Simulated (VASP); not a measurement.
**ScPb: single point with PBE**

The system is ScPb.

```xyz
2
Lattice="3.7325 -0.0060 -0.0270 -0.0060 3.7629 0.0759 -0.0270 0.0759 3.6968" Properties=species:S:1:pos:R:3 pbc="T T T"
Sc    1.8674    1.9476    2.0164
Pb   -0.0132    0.2167    3.5224
```

* Program: VASP 6.6.1
* Task: single point
* Functional: PBE
* Potentials or basis: VASP PAW PBE potentials, release 64 (Sc_sv, Pb_d)
* Cutoff: 520 eV
* k mesh: 5 × 5 × 5, shifted
* Occupations: fermi-dirac, width 0.1 eV
* Spin: non-collinear spin, zero start, spin-orbit coupling
* Starting moments: [[0.0, 0.0, 0.0], [0.0, 0.0, 0.0]] μB
* Dipole correction: no
* Further INCAR settings: ALGO = Normal; EDIFF = 1e-06; NBANDS = 37

* Pressure: -0.2 GPa
* Largest force: 0.788 eV/Å
* Net moment: 0.00 μB per cell
* Valence electrons inside the program's atomic spheres: Sc 9.31; Pb 12.14

Forces on the atoms (eV/Å):
```
Sc  -0.056  0.444 -0.648
Pb   0.056 -0.444  0.648
```

Stress tensor (GPa, compression positive):
```
 1.23 -0.27 -0.11
-0.27  0.84 -0.53
-0.11 -0.53 -2.58
```

Moments on the atoms (μB; x, y, z):
```
Sc  0.00 0.00 0.00
Pb  0.00 0.00 0.00
```

Wall time 11 min on 1 thread of AMD EPYC 7R43 64-Core Processor (Zen 3) (shared host), peak memory 0.44 GiB.
